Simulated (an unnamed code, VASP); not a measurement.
Two plane-wave programs on Rh

```
Rh
1.0
     0.00000    1.94925    1.94925
     1.94925    0.00000    1.94925
     1.94925    1.94925    0.00000
Rh
1
Direct
  0.00000 0.00000 0.00000
```

Alike in both runs: task single point; functional LDA; k mesh 24 × 24 × 24; occupations fermi-dirac, width 0.05 eV; collinear spin.

```csv
,VASP,unnamed code
version,VASP 6.6.1,unnamed code
potentials or method,"VASP PAW LDA potentials, release 64 (Rh_pv)","plane waves (420 eV) with PAW, scalar-relativistic"
plane-wave cutoff (eV),520,420
valence electrons in the cell,15,17
```

The unnamed code gave:

* pressure (GPa): -27.0
* net moment per atom (μB): 0.00

Task: What did VASP give for the same quantities?

Result: Pressure (GPa): -26.3; net moment per atom (μB): 0.00.

The unnamed code warns that its potentials were made for another functional, while VASP's fit it. LDA's correlation is that of Perdew and Zunger in VASP and of Perdew and Wang (1992) in the unnamed code. VASP's potentials hold 15 valence electrons a cell and the unnamed code's 17, so a difference there can come from the potentials and not from the codes. The unnamed code's warnings: seeded moment not kept.
